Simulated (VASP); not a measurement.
# Ga (Im-3m) in VASP: notebook

The runs below take Ga through single point, with r2SCAN.

Program: VASP 6.6.1. These are calculated values, not measurements. Logs are shortened: lines on timing, memory, paths and dates and some standing lists are left out, and cuts for length are marked.

### 1 The cell of the first run

The structure is cubic, space group Im-3m (No. 229). The conventional cell has a = 3.309 Å, b = 3.309 Å, c = 3.309 Å, α = 90.00°, β = 90.00°, γ = 90.00°. Within 3.8 Å of Ga (site symmetry m-3m) lie 14 Ga at 2.87 to 3.31 Å.

This isn't the form of Ga at room conditions, which is orthorhombic.

### 2 Single point, r2SCAN (18.11 Å³/atom)

File POSCAR:

```
Ga
1.0
   -1.6542848858      1.6542848858      1.6542848858
    1.6542848858     -1.6542848858      1.6542848858
    1.6542848858      1.6542848858     -1.6542848858
Ga
1
Direct
    0.0000000000      0.0000000000      0.0000000000
```

File INCAR.step1:

```
SYSTEM = Ga
PREC = Accurate
ENCUT = 550
ISMEAR = 0
SIGMA = 0.05
LREAL = .FALSE.
LASPH = .TRUE.
NELM = 120
NBANDS = 12
GGA = PE
ALGO = Normal
EDIFF = 1E-5
LWAVE = .TRUE.
LCHARG = .FALSE.
GGA_COMPAT = .FALSE.
```

File INCAR.step2:

```
SYSTEM = Ga
PREC = Accurate
ENCUT = 550
EDIFF = 1E-6
ISMEAR = 0
SIGMA = 0.05
LREAL = .FALSE.
LASPH = .TRUE.
NELM = 120
ALGO = Normal
ISIF = 2
LWAVE = .FALSE.
LCHARG = .TRUE.
METAGGA = R2SCAN
LMIXTAU = .TRUE.
LELF = .TRUE.
LVHAR = .TRUE.
NBANDS = 12
ISTART = 1
GGA_COMPAT = .FALSE.
```

File KPOINTS:

```
regular mesh
0
G
  18 18 18
  0 0 0
```

Potentials or basis: VASP PAW PBE potentials, release 64 (Ga_d).

The run is started by

```
> cat potpaw_PBE.64/Ga_d/POTCAR > POTCAR
> cp INCAR.step1 INCAR
> mpirun -np 1 vasp_std > vasp.out
> cp INCAR.step2 INCAR
> mpirun -np 1 vasp_std > vasp.out
```

OUTCAR:

```text
SYSTEM = Ga
   PREC = Accurate
   ENCUT = 550
   EDIFF = 1E-6
   ISMEAR = 0
   LREAL = .FALSE.
   LASPH = .TRUE.
   NELM = 120
   ISIF = 2
   METAGGA = R2SCAN
   ISTART = 1

 ion  position               nearest neighbor table
   1  0.000  0.000  0.000-

  LATTYP: Found a body centered cubic cell.
 ALAT       =     3.3085697716

  Lattice vectors:

 A1 = (  -1.6542848858,   1.6542848858,   1.6542848858)
 A2 = (   1.6542848858,  -1.6542848858,   1.6542848858)
 A3 = (   1.6542848858,   1.6542848858,  -1.6542848858)

Analysis of symmetry for initial positions (statically):
=====================================================================
 Subroutine PRICEL returns:
 Original cell was already a primitive cell.

 Routine SETGRP: Setting up the symmetry group for a
 body centered cubic supercell.

 Subroutine GETGRP returns: Found 48 space group operations
 (whereof 48 operations were pure point group operations)
 out of a pool of 48 trial point group operations.

The static configuration has the point symmetry O_h .

Analysis of symmetry for dynamics (positions and initial velocities):
=====================================================================
 Subroutine PRICEL returns:
 Original cell was already a primitive cell.

 Routine SETGRP: Setting up the symmetry group for a
 body centered cubic supercell.

 Subroutine GETGRP returns: Found 48 space group operations
 (whereof 48 operations were pure point group operations)
 out of a pool of 48 trial point group operations.

The dynamic configuration has the point symmetry O_h .

 Subroutine INISYM returns: Found 48 space group operations
 (whereof 48 operations are pure point group operations),
 and found     1 'primitive' translations

----------------------------------------------------------------------------------------

                                     Primitive cell

  volume of cell :      18.1089

  direct lattice vectors                    reciprocal lattice vectors
    -1.654284886  1.654284886  1.654284886     0.000000000  0.302245402  0.302245402
     1.654284886 -1.654284886  1.654284886     0.302245402  0.000000000  0.302245402
     1.654284886  1.654284886 -1.654284886     0.302245402  0.302245402  0.000000000

  length of vectors
     2.865305472  2.865305472  2.865305472     0.427439546  0.427439546  0.427439546

  position of ions in fractional coordinates (direct lattice)
     0.000000000  0.000000000  0.000000000

  ion indices of the primitive-cell ions
   primitive index   ion index
                 1           1

----------------------------------------------------------------------------------------

 KPOINTS: regular mesh

Automatic generation of k-mesh.
 Grid dimensions read from file:
 generate k-points for:   18   18   18

 Generating k-lattice:

  Cartesian coordinates                     Fractional coordinates (reciprocal lattice)
     0.000000000  0.016791411  0.016791411     0.055555556  0.000000000  0.000000000
     0.016791411  0.000000000  0.016791411     0.000000000  0.055555556  0.000000000
     0.016791411  0.016791411  0.000000000     0.000000000  0.000000000  0.055555556

  Length of vectors
     0.023746641  0.023746641  0.023746641

  Shift w.r.t. Gamma in fractional coordinates (k-lattice)
     0.000000000  0.000000000  0.000000000

 Subroutine IBZKPT returns following result:
 ===========================================

 Found    195 irreducible k-points:

 Following reciprocal coordinates:
            Coordinates               Weight
  0.000000  0.000000  0.000000      1.000000
  0.055556  0.000000  0.000000     12.000000
  0.111111  0.000000  0.000000     12.000000
  0.166667  0.000000  0.000000     12.000000
  0.222222  0.000000  0.000000     12.000000
  0.277778  0.000000  0.000000     12.000000
[... 16 lines left out ...]
  0.333333  0.111111  0.000000     48.000000
  0.388889  0.111111  0.000000     48.000000
 [... further k-points ...]
   k-points           NKPTS =    195   k-points in BZ     NKDIM =    195   number of bands    NBANDS=     12
   number of dos      NEDOS =    301   number of ions     NIONS =      1
   total plane-waves  NPLWV =  13824
   dimension x,y,z NGX =    24 NGY =   24 NGZ =   24
   dimension x,y,z NGXF=    48 NGYF=   48 NGZF=   48
   ions per type =               1
   NGX,Y,Z   is equivalent  to a cutoff of  13.92, 13.92, 13.92 a.u.
   NGXF,Y,Z  is equivalent  to a cutoff of  27.85, 27.85, 27.85 a.u.
 SYSTEM =  Ga
   PREC   = accura    normal or accurate (medium, high low for compatibility)
   ISTART =      1    job   : 0-new  1-cont  2-samecut
   ICHARG =      0    charge: 1-file 2-atom 10-const
   ISPIN  =      1    spin polarized calculation?
   LNONCOLLINEAR =      F non collinear calculations
   LSORBIT =      F    spin-orbit coupling
   LASPH  =      T    aspherical Exc in radial PAW
   ENCUT  =  550.0 eV  40.42 Ry    6.36 a.u.   5.48  5.48  5.48*2*pi/ulx,y,z
   NELM   =    120;   NELMIN=  2; NELMDL=  0     # of ELM steps
   EDIFF  = 0.1E-05   stopping-criterion for ELM
   LREAL  =      F    real-space projection
   EDIFFG = 0.1E-04   stopping-criterion for IOM
   NSW    =      0    number of steps for IOM
   IBRION =     -1    ionic relax: 0-MD 1-quasi-New 2-CG
   NFREE  =      0    steps in history (QN), initial steepest desc. (CG)
   ISIF   =      2    stress and relaxation
   ISYM   =      2    0-nonsym 1-usesym 2-fastsym
   POTIM  = 0.5000    time-step for ionic-motion
   TEBEG  =    0.0;   TEEND  =   0.0 temperature during run
   PSTRESS=    0.0 pullay stress
   NELECT =      13.0000    total number of electrons
   NUPDOWN=      -1.0000    fix difference up-down
   EMIN   =  10.00;   EMAX   =-10.00  energy-range for DOS
   EFERMI =   0.00;   METHOD = LEGACY
   ISMEAR =     0;   SIGMA  =   0.05  broadening in eV -4-tet -1-fermi 0-gaus
   EFERMI_NEDOS =   21; number of points for ismear=-14 and -15
   IALGO  =     38    algorithm
   IMIX   =      4    mixing-type and parameters
     AMIX     =   0.40;   BMIX     =  1.00
     AMIX_MAG =   1.60;   BMIX_MAG =  1.00
  volume/ion in A,a.u.               =      18.11       122.20
  Fermi-wavevector in a.u.,A,eV,Ry     =   1.465859  2.770073 29.235434  2.148744
  Thomas-Fermi vector in A             =   2.581666
   LORBIT       =      0    0 simple, 1 ext, 2 COOP (PROOUT), +10 PAW based schemes
   METAGGA = R2SCAN    functional components
   LHFCALC =     F    Hartree Fock is set to
   AEXX    =    0.0000 exact exchange contribution
   IVDW    =     0    specifies the selected vdW correction
   LEPSILON=     F    determine dielectric tensor
   LRPA    =     F    only Hartree local field effects (RPA)
 non-spin polarized calculation
 Gauss-broadening in eV      SIGMA  =   0.05
  energy-cutoff  :      550.00
  volume of cell :       18.11
 maximum number of plane-waves:       555
 NGX is ok and might be reduce to    24

 number of electron      13.0000008 magnetization

 Free energy of the ion-electron system (eV)
  ---------------------------------------------------
  ext. energy  EPLUGINS =         0.00000000
  ---------------------------------------------------
  free energy    TOTEN  =       -11.27439746 eV

  energy without entropy =      -11.27380525  energy(sigma->0) =      -11.27410136

 E-fermi :   5.8593     XC(G=0): -12.4451

 val. band max:        5.8465853402   @ k =   0.2778   0.1667   0.0556
 cond. band min:       5.8777266632   @ k =  -0.3889   0.3889   0.1667
 fundamental gap:      0.0311413230
 Fermi energy:         5.8593075923

 k-point     1 :       0.0000    0.0000    0.0000
  band No.  band energies     occupation
      1      -9.6805      2.00000
      2      -9.6805      2.00000
      3      -9.6805      2.00000
      4      -9.4642      2.00000
      5      -9.4642      2.00000
      6      -6.1451      2.00000
      7      19.7145      0.00000
      8      19.7145      0.00000
      9      19.7145      0.00000
     10      24.2047      0.00000
     11      24.2047      0.00000
     12      24.2047      0.00000

 k-point     2 :       0.0556    0.0000    0.0000
  band No.  band energies     occupation
      1      -9.6835      2.00000
      2      -9.6785      2.00000
      3      -9.6704      2.00000
      4      -9.4672      2.00000
      5      -9.4642      2.00000
      6      -6.0537      2.00000
      7      18.7986      0.00000
      8      19.2081      0.00000
      9      19.5524      0.00000
     10      23.0216      0.00000
     11      23.0863      0.00000
     12      24.3332      0.00000

 k-point     3 :       0.1111    0.0000    0.0000
  band No.  band energies     occupation
      1      -9.6922      2.00000
      2      -9.6741      2.00000
      3      -9.6412      2.00000
      4      -9.4755      2.00000
      5      -9.4642      2.00000
      6      -5.7781      2.00000
      7      16.6927      0.00000
      8      18.1656      0.00000
      9      19.0868      0.00000
     10      21.8889      0.00000
     11      21.8977      0.00000
     12      23.9958      0.00000
[... 286 lines left out ...]
 k-point    23 :       0.3333    0.1111    0.0000
  band No.  band energies     occupation
      1      -9.7583      2.00000
      2      -9.7161      2.00000
      3      -9.4886      2.00000
      4      -9.4718      2.00000
      5      -9.3898      2.00000
      6      -1.2987      2.00000
      7       5.3561      2.00000
      8      11.6670      0.00000
      9      14.8054      0.00000
     10      19.5512      0.00000
     11      22.0672      0.00000
     12      25.6101      0.00000

 k-point    24 :       0.3889    0.1111    0.0000
  band No.  band energies     occupation
      1      -9.7665      2.00000
      2      -9.7288      2.00000
      3      -9.4816      2.00000
      4      -9.4729      2.00000
      5      -9.3636      2.00000
      6       0.0893      2.00000
      7       3.4533      2.00000
      8      11.3740      0.00000
      9      14.5434      0.00000
     10      19.3350      0.00000
     11      21.9214      0.00000
     12      26.7555      0.00000

 [... further k-points ...]
[... 5 lines left out ...]
  --------------------------------------------------------------------------------------
  -------------------------------------------------------------------------------------
  Total        0.0126488      0.0126488      0.0126488      0.0000000      0.0000000      0.0000000
  in kB        1.1190979      1.1190979      1.1190979      0.0000000      0.0000000      0.0000000
  external PRESSURE =       1.1190979 kB  Pullay stress =       0.0000000 kB

 VOLUME and BASIS-vectors are now :
 -----------------------------------------------------------------------------
  energy-cutoff  :      550.00
  volume of cell :       18.11
      direct lattice vectors                 reciprocal lattice vectors
    -1.654284886  1.654284886  1.654284886     0.000000000  0.302245402  0.302245402
     1.654284886 -1.654284886  1.654284886     0.302245402  0.000000000  0.302245402
     1.654284886  1.654284886 -1.654284886     0.302245402  0.302245402  0.000000000

 POSITION                                       TOTAL-FORCE (eV/Angst)
 -----------------------------------------------------------------------------------
      0.00000      0.00000      0.00000        -0.000000     -0.000000      0.000000
 -----------------------------------------------------------------------------------
    total drift:                               -0.000000      0.000000     -0.000000

  FREE ENERGIE OF THE ION-ELECTRON SYSTEM (eV)
  ---------------------------------------------------
  free  energy   TOTEN  =       -11.2743974608 eV

  energy  without entropy=      -11.2738052536  energy(sigma->0) =      -11.27410136
```

Wall time 2.5 min (1 thread of Intel Xeon 8481C, shared host); peak memory 0.18 GiB.

What came out:

- Free energy: -11.2744 eV
- Pressure: 0.1 GPa
- Band gap on the k mesh: zero (an odd number of electrons rules out a gap without spin polarisation)

Caveat: the PAW data sets were made with another functional, which shifts forces and pressure a little.

### 3 Single point, r2SCAN (18.87 Å³/atom)

This run uses another cell than the first one, of 18.87 Å³/atom.

File POSCAR:

```
Ga
1.0
   -1.6772056280      1.6772056280      1.6772056280
    1.6772056280     -1.6772056280      1.6772056280
    1.6772056280      1.6772056280     -1.6772056280
Ga
1
Direct
    0.0000000000      0.0000000000      0.0000000000
```

File INCAR.step1:

```
  PREC = Accurate
  ENCUT = 550
  ISMEAR = 0
  SIGMA = 0.05
  LREAL = False
  LASPH = True
  NELM = 120
  NBANDS = 12
  GGA = PE
  ALGO = Normal
  EDIFF = 1E-5
  LWAVE = True
  LCHARG = False
  GGA_COMPAT = False
```

File INCAR.step2:

```
  PREC = Accurate
  ENCUT = 550
  EDIFF = 1E-6
  ISMEAR = 0
  SIGMA = 0.05
  LREAL = False
  LASPH = True
  NELM = 120
  ALGO = Normal
  ISIF = 2
  LWAVE = False
  LCHARG = False
  METAGGA = R2SCAN
  LMIXTAU = True
  NBANDS = 12
  ISTART = 1
  GGA_COMPAT = False
```

File KPOINTS:

```
regular mesh
0
Gamma
  18 18 18
```

Potentials or basis: VASP PAW PBE potentials, release 64 (Ga_d).

The run is started by

```
> cat potpaw_PBE.64/Ga_d/POTCAR > POTCAR
> cp INCAR.step1 INCAR
> mpirun -np 1 vasp_std > vasp.out
> cp INCAR.step2 INCAR
> mpirun -np 1 vasp_std > vasp.out
```

OUTCAR:

```text
PREC = Accurate
   ENCUT = 550
   EDIFF = 1E-6
   ISMEAR = 0
   LREAL = False
   LASPH = True
   NELM = 120
   ISIF = 2
   METAGGA = R2SCAN
   ISTART = 1

 ion  position               nearest neighbor table
   1  0.000  0.000  0.000-

  LATTYP: Found a body centered cubic cell.
 ALAT       =     3.3544112560

  Lattice vectors:

 A1 = (  -1.6772056280,   1.6772056280,   1.6772056280)
 A2 = (   1.6772056280,  -1.6772056280,   1.6772056280)
 A3 = (   1.6772056280,   1.6772056280,  -1.6772056280)
[... 530 lines left out ...]
      3      -9.8477      2.00000
      4      -9.8400      2.00000
      5      -9.7401      2.00000
      6      -0.1725      2.00000
      7       3.1281      2.00000
      8      10.8153      0.00000
      9      13.9253      0.00000
     10      18.6060      0.00000
     11      21.1046      0.00000
     12      25.8553      0.00000

 [... further k-points ...]
[... 5 lines left out ...]
  --------------------------------------------------------------------------------------
  -------------------------------------------------------------------------------------
  Total       -0.2525444     -0.2525444     -0.2525444      0.0000000     -0.0000000      0.0000000
  in kB      -21.4402318    -21.4402318    -21.4402318      0.0000000     -0.0000000      0.0000000
  external PRESSURE =     -21.4402318 kB  Pullay stress =       0.0000000 kB

 VOLUME and BASIS-vectors are now :
 -----------------------------------------------------------------------------
  energy-cutoff  :      550.00
  volume of cell :       18.87
      direct lattice vectors                 reciprocal lattice vectors
    -1.677205628  1.677205628  1.677205628     0.000000000  0.298114907  0.298114907
     1.677205628 -1.677205628  1.677205628     0.298114907  0.000000000  0.298114907
     1.677205628  1.677205628 -1.677205628     0.298114907  0.298114907  0.000000000

 POSITION                                       TOTAL-FORCE (eV/Angst)
 -----------------------------------------------------------------------------------
      0.00000      0.00000      0.00000         0.000000     -0.000000     -0.000000
 -----------------------------------------------------------------------------------
    total drift:                                0.000000      0.000000     -0.000000

  FREE ENERGIE OF THE ION-ELECTRON SYSTEM (eV)
  ---------------------------------------------------
  free  energy   TOTEN  =       -11.2690768669 eV

  energy  without entropy=      -11.2681547889  energy(sigma->0) =      -11.26861583
```

OSZICAR.step1:

```text
N       E                     dE             d eps       ncg     rms          rms(c)
DAV:   1     0.448993597840E+02    0.44899E+02   -0.68636E+03  5016   0.194E+03
DAV:   2    -0.621994773983E+00   -0.45521E+02   -0.43791E+02  4976   0.266E+02
DAV:   3    -0.287966881760E+01   -0.22577E+01   -0.22473E+01  5344   0.468E+01
DAV:   4    -0.289916459848E+01   -0.19496E-01   -0.19492E-01  5480   0.466E+00
DAV:   5    -0.289937279059E+01   -0.20819E-03   -0.20819E-03  5504   0.460E-01    0.800E-01
DAV:   6    -0.287776938621E+01    0.21603E-01   -0.33067E-02  5712   0.364E+00    0.402E-01
DAV:   7    -0.287263140840E+01    0.51380E-02   -0.65341E-03  7248   0.132E+00    0.108E-01
DAV:   8    -0.287206668572E+01    0.56472E-03   -0.56923E-04  5584   0.426E-01    0.727E-03
DAV:   9    -0.287206939428E+01   -0.27086E-05   -0.49168E-06  3952   0.358E-02
   1 F= -.28720694E+01 E0= -.28716613E+01  d E =-.816132E-03
```

Wall time 2.4 min (1 thread of Intel Xeon 8481C, shared host); peak memory 0.17 GiB.

What came out:

```
Free energy            : -11.2691 eV
Pressure               : -2.1 GPa
Band gap on the k mesh : zero (an odd number of electrons rules out a gap without spin polarisation)
```

Caveat: the PAW data sets were made with another functional, which shifts forces and pressure a little.

The gap in the log of VASP goes by the Fermi energy; the results here count the filled bands.